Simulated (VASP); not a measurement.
## InSb3: single point with r2SCAN

InSb3:

```
In Sb
1.0
     4.76683    0.00000    0.00000
     0.00000    4.76683    0.00000
     0.00000    0.00000    4.76683
In Sb
1 3
Direct
  0.00000 0.00000 0.00000
  0.00000 0.50000 0.50000
  0.50000 0.00000 0.50000
  0.50000 0.50000 0.00000
```

```
Program             : VASP 6.6.1
Task                : single point
Functional          : r2SCAN
Potentials or basis : VASP PAW PBE potentials, release 64 (In_d, Sb)
Cutoff              : 550 eV
k mesh              : 3 × 3 × 3
Occupations         : fermi-dirac, width 0.01 eV
Spin                : no spin polarisation
```

```
Pressure               : 0.0 GPa
Band gap on the k mesh : zero (bands 14 and 15 overlap by 1.84 eV)
```

Levels at points of the mesh, in eV from the Fermi level:
| k point | band 11 | band 12 | band 13 | band 14 | band 15 | band 16 |
| --- | --- | --- | --- | --- | --- | --- |
| (0.00, 0.00, 0.00) | -4.55 | -3.37 | 0.59 | 0.59 | 0.59 | 2.03 |

Run time: 87 s on 1 thread of Intel(R) Xeon(R) Processor (Emerald Rapids), on a shared host, peak memory 0.22 GiB.

Caveat: the k points lie up to 0.44 Å⁻¹ apart, too coarse for converged energies and pressures of a metal; the PAW data sets were made with another functional, which shifts forces and pressure a little; spin-orbit coupling is left out, which moves the levels of the heavy elements.
